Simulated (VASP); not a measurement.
**Si: single point with PBE**

The system is Si.

```xyz
1
Lattice="2.4133 0.0000 0.0000 0.0000 2.4133 0.0000 0.0000 0.0000 2.4133" Properties=species:S:1:pos:R:3 pbc="T T T"
Si    0.0000    0.0000    0.0000
```

This isn't the form of Si at room conditions, which is diamond.

```json
{"Program": "VASP 6.6.1", "Task": "single point", "Functional": "PBE", "Potentials or basis": "VASP PAW PBE potentials, release 64 (Si)", "Cutoff": "520 eV", "k mesh": "18 × 18 × 18", "Occupations": "methfessel-paxton, width 0.05 eV", "Spin": "no spin polarisation"}
```

The pressure is 19.9 GPa and the band gap on the k mesh is zero (bands 2 and 3 overlap by 10.61 eV).

Levels at points of the mesh, in eV from the Fermi level:
```
           k point  band 1  band 2  band 3  band 4  band 5  band 6  band 7
(0.00, 0.00, 0.00)  -14.55    7.39    7.39    8.58    8.58    8.58   17.45
(0.50, 0.00, 0.00)   -9.23   -7.60   10.33   12.65   12.65   15.26   15.26
(0.50, 0.50, 0.00)   -3.39   -3.39   -3.22    0.72   16.69   18.22   18.22
(0.50, 0.50, 0.50)    0.62    0.62    0.62    4.77    4.77    4.77    5.56
```

Run time: 10 s on 1 thread of AMD EPYC 7R13 Processor (Zen 3), on a shared host, peak memory 0.09 GiB.

Caveat: the cell stands under pressure.
